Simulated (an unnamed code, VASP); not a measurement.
# Ca in VASP and in the unnamed code

```
CELL_PARAMETERS angstrom
0.00000 3.01774 3.01774
3.01774 0.00000 3.01774
3.01774 3.01774 0.00000
ATOMIC_POSITIONS crystal
Ca 0.00000 0.00000 0.00000
```

Change from the starting cell: strain +0.080 along x and y, +0.080 along z, atoms carried along.

Alike in both runs: task single point; functional PBE; k mesh 14 × 14 × 14; occupations gaussian, width 0.15 eV; no spin polarisation.

|  | VASP | unnamed code |
| --- | --- | --- |
| version | VASP 6.6.1 | unnamed code |
| potentials or method | VASP PAW PBE potentials, release 64 (Ca_sv) | scalar-relativistic, plane waves, PAW |
| plane-wave cutoff (eV) | 520 | 420 |
| valence electrons in the cell | 10 | 10 |

```csv
,VASP,unnamed code,unnamed code less VASP
gap on the k mesh at the Fermi level (eV),none,none,-
pressure (GPa),-2.9,-2.9,0.00
```

A gap of «none» marks a metal or a gap that the smearing closes.

Time and hardware:

|  | VASP | unnamed code |
| --- | --- | --- |
| wall time | not given | 3.3 s |
| run on | 1 core | 1 thread |
| processor | Intel Xeon Platinum 8559C (Emerald Rapids) | Arm Neoverse V1 |
| launch command | `mpirun -np 1 vasp_std > vasp.out` | `dft run input.yaml --threads 1 --pin off --max-ram 2560MiB --backend cpu --events-out ev --progress --plain --runs-dir out` |

Each time is that of a single run on a host shared with other jobs, which can slow it. A time includes anything else that the run computed. The unnamed code was a development build. These times show the scale of the cost.
